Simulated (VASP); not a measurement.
A run of VASP 6.6.1:

The input POSCAR:

```
GaAs
1.0
   11.3200000000      0.0000000000      0.0000000000
    0.0000000000     11.3200000000      0.0000000000
    0.0000000000      0.0000000000     11.3200000000
Ga As
32 32
Direct
    0.0000000000      0.0000000000      0.0000000000
    0.0000000000      0.0000000000      0.5000000000
    0.0000000000      0.5000000000      0.0000000000
    0.0000000000      0.5000000000      0.5000000000
    0.5000000000      0.0000000000      0.0000000000
    0.5000000000      0.0000000000      0.5000000000
    0.5000000000      0.5000000000      0.0000000000
    0.5000000000      0.5000000000      0.5000000000
    0.2500000000      0.2500000000      0.0000000000
    0.2500000000      0.2500000000      0.5000000000
    0.2500000000      0.7500000000      0.0000000000
    0.2500000000      0.7500000000      0.5000000000
    0.7500000000      0.2500000000      0.0000000000
    0.7500000000      0.2500000000      0.5000000000
    0.7500000000      0.7500000000      0.0000000000
    0.7500000000      0.7500000000      0.5000000000
    0.2500000000      0.0000000000      0.2500000000
    0.2500000000      0.0000000000      0.7500000000
    0.2500000000      0.5000000000      0.2500000000
    0.2500000000      0.5000000000      0.7500000000
    0.7500000000      0.0000000000      0.2500000000
    0.7500000000      0.0000000000      0.7500000000
    0.7500000000      0.5000000000      0.2500000000
    0.7500000000      0.5000000000      0.7500000000
    0.0000000000      0.2500000000      0.2500000000
    0.0000000000      0.2500000000      0.7500000000
    0.0000000000      0.7500000000      0.2500000000
    0.0000000000      0.7500000000      0.7500000000
    0.5000000000      0.2500000000      0.2500000000
    0.5000000000      0.2500000000      0.7500000000
    0.5000000000      0.7500000000      0.2500000000
    0.5000000000      0.7500000000      0.7500000000
    0.1250000000      0.1250000000      0.1250000000
    0.1250000000      0.1250000000      0.6250000000
    0.1250000000      0.6250000000      0.1250000000
    0.1250000000      0.6250000000      0.6250000000
    0.6250000000      0.1250000000      0.1250000000
    0.6250000000      0.1250000000      0.6250000000
    0.6250000000      0.6250000000      0.1250000000
    0.6250000000      0.6250000000      0.6250000000
    0.3750000000      0.3750000000      0.1250000000
    0.3750000000      0.3750000000      0.6250000000
    0.3750000000      0.8750000000      0.1250000000
    0.3750000000      0.8750000000      0.6250000000
    0.8750000000      0.3750000000      0.1250000000
    0.8750000000      0.3750000000      0.6250000000
    0.8750000000      0.8750000000      0.1250000000
    0.8750000000      0.8750000000      0.6250000000
    0.3750000000      0.1250000000      0.3750000000
    0.3750000000      0.1250000000      0.8750000000
    0.3750000000      0.6250000000      0.3750000000
    0.3750000000      0.6250000000      0.8750000000
    0.8750000000      0.1250000000      0.3750000000
    0.8750000000      0.1250000000      0.8750000000
    0.8750000000      0.6250000000      0.3750000000
    0.8750000000      0.6250000000      0.8750000000
    0.1250000000      0.3750000000      0.3750000000
    0.1250000000      0.3750000000      0.8750000000
    0.1250000000      0.8750000000      0.3750000000
    0.1250000000      0.8750000000      0.8750000000
    0.6250000000      0.3750000000      0.3750000000
    0.6250000000      0.3750000000      0.8750000000
    0.6250000000      0.8750000000      0.3750000000
    0.6250000000      0.8750000000      0.8750000000
```

INCAR.step1

```
ALGO = Normal
EDIFF = 1E-4
ENCUT = 520
GGA = PE
ISMEAR = -1
LASPH = T
LCHARG = F
LREAL = Auto
LWAVE = T
NBANDS = 326
NELM = 60
PREC = Accurate
SIGMA = 0.05
```

Contents of INCAR.step2:

```
ALGO = Normal
EDIFF = 1E-6
ENCUT = 520
ISIF = 2
ISMEAR = -1
ISTART = 1
LASPH = T
LCHARG = T
LELF = T
LMIXTAU = T
LREAL = Auto
LVHAR = T
LWAVE = F
METAGGA = R2SCAN
NBANDS = 326
NELM = 60
PREC = Accurate
SIGMA = 0.05
```

KPOINTS

```
k-points
0
Gamma
  1 1 1
```

Potentials or basis: VASP PAW PBE potentials, release 64 (Ga_d, As).

Command:

```console
$ cat potpaw_PBE.64/Ga_d/POTCAR potpaw_PBE.64/As/POTCAR > POTCAR
$ cp INCAR.step1 INCAR
$ mpirun -np 1 vasp_gam > vasp.out
$ cp INCAR.step2 INCAR
$ mpirun -np 1 vasp_gam > vasp.out
```

Hardware: 1 thread of Oxide Virtual Turin-like Processor, on a shared host.

Task: Estimate the wall time of this run.

Result: Wall time 25 min on 1 thread of Oxide Virtual Turin-like Processor (shared host), peak memory 1.3 GiB. Counts: k points 1.
